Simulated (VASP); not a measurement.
# ZnBi3 (I4/mmm) in VASP: single point with PBE

Aim: the single point of ZnBi3 with PBE.

All numbers are computed with VASP 6.6.1; they aren't measurements. Logs are shortened: lines on timing, memory, paths and dates and some standing lists are left out, and cuts for length are marked.

### Step 1. The cell of the first run

The structure is tetragonal, space group I4/mmm (No. 139). Conventional cell: a = 5.347 Å, b = 5.347 Å, c = 9.124 Å, α = 90.00°, β = 90.00°, γ = 90.00°. Zn (site symmetry 4/mmm) has 14 Bi at 3.51 to 4.56 Å within 4.6 Å. Within 4.6 Å of Bi (site symmetry -4m2) lie 4 Zn at 3.51 Å and 10 Bi at 3.51 to 4.56 Å. Within 4.6 Å of Bi (site symmetry 4/mmm) lie 8 Bi at 3.51 Å and 6 Zn at 3.78 to 4.56 Å.

### Step 2. Single point, PBE (strained)

File INCAR:

```
SYSTEM = ZnBi3
ALGO = Normal ; EDIFF = 1E-7
ENCUT = 520 ; GGA = PE
ISIF = 2 ; ISMEAR = 0
LASPH = .True. ; LCHARG = .True.
LELF = .True. ; LREAL = .False.
LVHAR = .True. ; LWAVE = .False.
NBANDS = 36 ; NELM = 100
PREC = Accurate ; SIGMA = 0.1
```

File KPOINTS:

```
k-points
0
Gamma
  12 12 12
  0 0 0
```

File POSCAR:

```
ZnBi3
1.0
   -2.6734730930      2.6734730930      4.5619051600
    2.6734730930     -2.6734730930      4.5619051600
    2.6734730930      2.6734730930     -4.5619051600
Zn Bi
1 3
Direct
    0.0000000000      0.0000000000      0.0000000000
    0.7500000000      0.2500000000      0.5000000000
    0.2500000000      0.7500000000      0.5000000000
    0.5000000000      0.5000000000      0.0000000000
```

Potentials or basis: VASP PAW PBE potentials, release 64 (Zn, Bi_d).

Run with:

```sh
$ cat potpaw_PBE.64/Zn/POTCAR potpaw_PBE.64/Bi_d/POTCAR > POTCAR
$ mpirun -np 1 vasp_std > vasp.out
```

OUTCAR:

```text
SYSTEM = ZnBi3
   EDIFF = 1E-7
   ENCUT = 520
   GGA = PE
   ISIF = 2
   ISMEAR = 0
   LASPH = .True.
   LREAL = .False.
   NELM = 100
   PREC = Accurate

 ion  position               nearest neighbor table
   1  0.000  0.000  0.000-
   2  0.750  0.250  0.500-   4 3.51   4 3.51   4 3.51   4 3.51   3 3.78   3 3.78   3 3.78   3 3.78

   3  0.250  0.750  0.500-   4 3.51   4 3.51   4 3.51   4 3.51   2 3.78   2 3.78   2 3.78   2 3.78

   4  0.500  0.500  0.000-   3 3.51   2 3.51   2 3.51   3 3.51   2 3.51   3 3.51   3 3.51   2 3.51

  LATTYP: Found a body centered tetragonal cell.
 ALAT       =     5.3469461860
 C/A-ratio  =     1.7063591072

  Lattice vectors:

 A1 = (  -2.6734730930,   2.6734730930,   4.5619051600)
 A2 = (   2.6734730930,  -2.6734730930,   4.5619051600)
 A3 = (   2.6734730930,   2.6734730930,  -4.5619051600)

Analysis of symmetry for initial positions (statically):
=====================================================================
 Subroutine PRICEL returns:
 Original cell was already a primitive cell.

 Routine SETGRP: Setting up the symmetry group for a
 body centered tetragonal supercell.

 Subroutine GETGRP returns: Found 16 space group operations
 (whereof 16 operations were pure point group operations)
 out of a pool of 16 trial point group operations.

The static configuration has the point symmetry D_4h.

Analysis of symmetry for dynamics (positions and initial velocities):
=====================================================================
 Subroutine PRICEL returns:
 Original cell was already a primitive cell.

 Routine SETGRP: Setting up the symmetry group for a
 body centered tetragonal supercell.

 Subroutine GETGRP returns: Found 16 space group operations
 (whereof 16 operations were pure point group operations)
 out of a pool of 16 trial point group operations.

The dynamic configuration has the point symmetry D_4h.

 Subroutine INISYM returns: Found 16 space group operations
 (whereof 16 operations are pure point group operations),
 and found     1 'primitive' translations

----------------------------------------------------------------------------------------

                                     Primitive cell

  volume of cell :     130.4241

  direct lattice vectors                    reciprocal lattice vectors
[... 84 lines left out ...]
   ICHARG =      2    charge: 1-file 2-atom 10-const
   ISPIN  =      1    spin polarized calculation?
   LNONCOLLINEAR =      F non collinear calculations
   LSORBIT =      F    spin-orbit coupling
   LASPH  =      T    aspherical Exc in radial PAW
   ENCUT  =  520.0 eV  38.22 Ry    6.18 a.u.  11.02 11.02 11.02*2*pi/ulx,y,z
   NELM   =    100;   NELMIN=  2; NELMDL= -5     # of ELM steps
   EDIFF  = 0.1E-06   stopping-criterion for ELM
   LREAL  =      F    real-space projection
   EDIFFG = 0.1E-05   stopping-criterion for IOM
   NSW    =      0    number of steps for IOM
   IBRION =     -1    ionic relax: 0-MD 1-quasi-New 2-CG
   NFREE  =      0    steps in history (QN), initial steepest desc. (CG)
   ISIF   =      2    stress and relaxation
   ISYM   =      2    0-nonsym 1-usesym 2-fastsym
   POTIM  = 0.5000    time-step for ionic-motion
   TEBEG  =    0.0;   TEEND  =   0.0 temperature during run
   PSTRESS=    0.0 pullay stress
   NELECT =      57.0000    total number of electrons
   NUPDOWN=      -1.0000    fix difference up-down
   EMIN   =  10.00;   EMAX   =-10.00  energy-range for DOS
   EFERMI =   0.00;   METHOD = LEGACY
   ISMEAR =     0;   SIGMA  =   0.10  broadening in eV -4-tet -1-fermi 0-gaus
   EFERMI_NEDOS =   21; number of points for ismear=-14 and -15
   IALGO  =     38    algorithm
   IMIX   =      4    mixing-type and parameters
     AMIX     =   0.40;   BMIX     =  1.00
     AMIX_MAG =   1.60;   BMIX_MAG =  1.00
  volume/ion in A,a.u.               =      32.61       220.04
  Fermi-wavevector in a.u.,A,eV,Ry     =   1.242359  2.347718 20.999997  1.543456
  Thomas-Fermi vector in A             =   2.376717
   LORBIT       =      0    0 simple, 1 ext, 2 COOP (PROOUT), +10 PAW based schemes
   GGA     = PE    functional components
   LHFCALC =     F    Hartree Fock is set to
   AEXX    =    0.0000 exact exchange contribution
   IVDW    =     0    specifies the selected vdW correction
   LEPSILON=     F    determine dielectric tensor
   LRPA    =     F    only Hartree local field effects (RPA)
 non-spin polarized calculation
 Gauss-broadening in eV      SIGMA  =   0.10
  energy-cutoff  :      520.00
  volume of cell :      130.42
 maximum number of plane-waves:      3532
 NGX is ok and might be reduce to    48

 number of electron      56.9999988 magnetization

 Free energy of the ion-electron system (eV)
  ---------------------------------------------------
  ext. energy  EPLUGINS =         0.00000000
  ---------------------------------------------------
  free energy    TOTEN  =       -11.81423011 eV

  energy without entropy =      -11.80244081  energy(sigma->0) =      -11.80833546

 E-fermi :   5.3753     XC(G=0):  -9.6093

 val. band max:        5.3730463226   @ k =  -0.4167   0.1667   0.0833
 cond. band min:       5.3761484510   @ k =   0.5000   0.2500   0.0000
 fundamental gap:      0.0031021284
 Fermi energy:         5.3752858424

 k-point     1 :       0.0000    0.0000    0.0000
  band No.  band energies     occupation
      1     -17.6735      2.00000
      2     -17.6735      2.00000
      3     -17.6671      2.00000
      4     -17.6612      2.00000
      5     -17.6580      2.00000
      6     -17.6006      2.00000
[... 925 lines left out ...]
     35       9.8369      0.00000
     36      10.4320      0.00000

 [... further k-points ...]
[... 5 lines left out ...]
  --------------------------------------------------------------------------------------
  -------------------------------------------------------------------------------------
  Total       -3.6498076     -3.6498076     -3.3074478      0.0000000      0.0000000      0.0000000
  in kB      -44.8355683    -44.8355683    -40.6298950      0.0000000      0.0000000      0.0000000
  external PRESSURE =     -43.4336772 kB  Pullay stress =       0.0000000 kB

 VOLUME and BASIS-vectors are now :
 -----------------------------------------------------------------------------
  energy-cutoff  :      520.00
  volume of cell :      130.42
      direct lattice vectors                 reciprocal lattice vectors
    -2.673473093  2.673473093  4.561905160     0.000000000  0.187022642  0.109603331
     2.673473093 -2.673473093  4.561905160     0.187022642  0.000000000  0.109603331
     2.673473093  2.673473093 -4.561905160     0.187022642  0.187022642  0.000000000

 POSITION                                       TOTAL-FORCE (eV/Angst)
 -----------------------------------------------------------------------------------
      0.00000      0.00000      0.00000         0.000000      0.000000     -0.000000
      0.00000      2.67347      2.28095         0.000000     -0.000000      0.000000
      2.67347      0.00000      2.28095        -0.000000      0.000000      0.000000
      0.00000      0.00000      4.56191         0.000000      0.000000     -0.000000
 -----------------------------------------------------------------------------------
    total drift:                                0.000000     -0.000000      0.000000

  FREE ENERGIE OF THE ION-ELECTRON SYSTEM (eV)
  ---------------------------------------------------
  free  energy   TOTEN  =       -11.8142301112 eV

  energy  without entropy=      -11.8024408122  energy(sigma->0) =      -11.80833546
```

stdout:

```text
POSCAR found type information on POSCAR ZnBi
 POSCAR found :  2 types and       4 ions
 scaLAPACK will be used
 LDA part: xc-table for (Slater+PW92), standard interpolation
 POSCAR, INCAR and KPOINTS ok, starting setup
 FFT: planning ... GRIDC
 FFT: planning ... GRID_SOFT
 FFT: planning ... GRID
 WAVECAR not read
 entering main loop
```

Wall time 8.2 min (1 thread of Intel Xeon 6975P-C (Granite Rapids), shared host); peak memory 0.77 GiB.

What came out:

- Free energy: -11.8142 eV
- Pressure: -4.3 GPa
- Band gap on the k mesh: zero (an odd number of electrons rules out a gap without spin polarisation)

Caveat: the cell differs from its parent crystal (strained); the cell stands under tension; spin-orbit coupling is left out, which moves the levels of the heavy elements.
